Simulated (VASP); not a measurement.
Wanted: the native input for a VASP 6.6.1 run.

- Task: single point
- Functional: r2SCAN
- Potentials or basis: VASP PAW PBE potentials, release 64 (Ca_sv, Mg)
- Cutoff: 580 eV
- k mesh: 3 × 5 × 1
- Occupations: gaussian, width 0.1 eV
- Spin: no spin polarisation
- Dipole correction: yes
- Electric field (eV/Å): 0.05 eV/Å
- Further INCAR settings: ALGO = Normal; EDIFF = 1e-06; NBANDS = 20; EFIELD = 0.05

System: CaMg, a slab with vacuum.

```
CELL_PARAMETERS angstrom
5.69556 0.00000 0.00000
0.00000 3.86162 0.00000
0.00000 0.00000 14.84778
ATOMIC_POSITIONS crystal
Ca 0.00000 0.50000 0.40410
Ca 0.50000 0.50000 0.59590
Mg 0.50000 0.00000 0.40410
Mg 0.00000 0.00000 0.59590
```

The input as run:

POSCAR

```
CaMg
1.0
    5.6955641031      0.0000000000      0.0000000000
    0.0000000000      3.8616240000      0.0000000000
    0.0000000000      0.0000000000     14.8477820516
Ca Mg
2 2
Direct
    0.0000000000      0.5000000000      0.4041007592
    0.5000000000      0.5000000000      0.5958992408
    0.5000000000      0.0000000000      0.4041007592
    0.0000000000      0.0000000000      0.5958992408
```

INCAR.step1

```
SYSTEM = CaMg
PREC     = Accurate       ! precision mode
ENCUT    = 580            ! plane-wave cutoff, eV
ISMEAR   = 0              ! smearing method
SIGMA    = 0.1            ! smearing width, eV
LREAL    = .FALSE.        ! projectors in reciprocal space
LASPH    = .TRUE.         ! aspherical terms in the spheres
NELM     = 120            ! most SCF steps
LDIPOL   = .TRUE.       
IDIPOL   = 3            
DIPOL    = 0.5 0.5 0.500
EFIELD   = 0.05         
NBANDS   = 20             ! bands
GGA      = PE             ! functional
ALGO     = Normal         ! electronic algorithm
EDIFF    = 1E-5           ! SCF threshold, eV
LWAVE    = .TRUE.         ! write WAVECAR
LCHARG   = .FALSE.        ! write CHGCAR
GGA_COMPAT= .FALSE.      
NELMDL   = -8
```

INCAR.step2

```
SYSTEM = CaMg
PREC     = Accurate       ! precision mode
ENCUT    = 580            ! plane-wave cutoff, eV
EDIFF    = 1E-6           ! SCF threshold, eV
ISMEAR   = 0              ! smearing method
SIGMA    = 0.1            ! smearing width, eV
LREAL    = .FALSE.        ! projectors in reciprocal space
LASPH    = .TRUE.         ! aspherical terms in the spheres
NELM     = 120            ! most SCF steps
ALGO     = Normal         ! electronic algorithm
ISIF     = 2              ! what is computed and relaxed
LWAVE    = .FALSE.        ! write WAVECAR
LCHARG   = .FALSE.        ! write CHGCAR
LDIPOL   = .TRUE.       
IDIPOL   = 3            
DIPOL    = 0.5 0.5 0.500
METAGGA  = R2SCAN         ! meta-GGA
LMIXTAU  = .TRUE.       
EFIELD   = 0.05         
NBANDS   = 20             ! bands
ISTART   = 1            
GGA_COMPAT= .FALSE.
```

KPOINTS

```
Automatic mesh
0
G
  3 5 1
  0 0 0
```

Potentials or basis: VASP PAW PBE potentials, release 64 (Ca_sv, Mg).

The run is started by

```console
$ cat potpaw_PBE.64/Ca_sv/POTCAR potpaw_PBE.64/Mg/POTCAR > POTCAR
$ cp INCAR.step1 INCAR
$ mpirun -np 1 vasp_std > vasp.out
$ cp INCAR.step2 INCAR
$ mpirun -np 1 vasp_std > vasp.out
```

Results of the run:

```
Largest force          : 0.232 eV/Å
Band gap on the k mesh : zero (bands 12 and 13 overlap by 0.22 eV)
```

Caveat: the k points lie up to 0.37 Å⁻¹ apart; the PAW data sets were made with another functional, which shifts forces and pressure a little.

Run time: 3.6 min on 1 thread of Intel Xeon 8481C, on a shared host, peak memory 0.47 GiB.
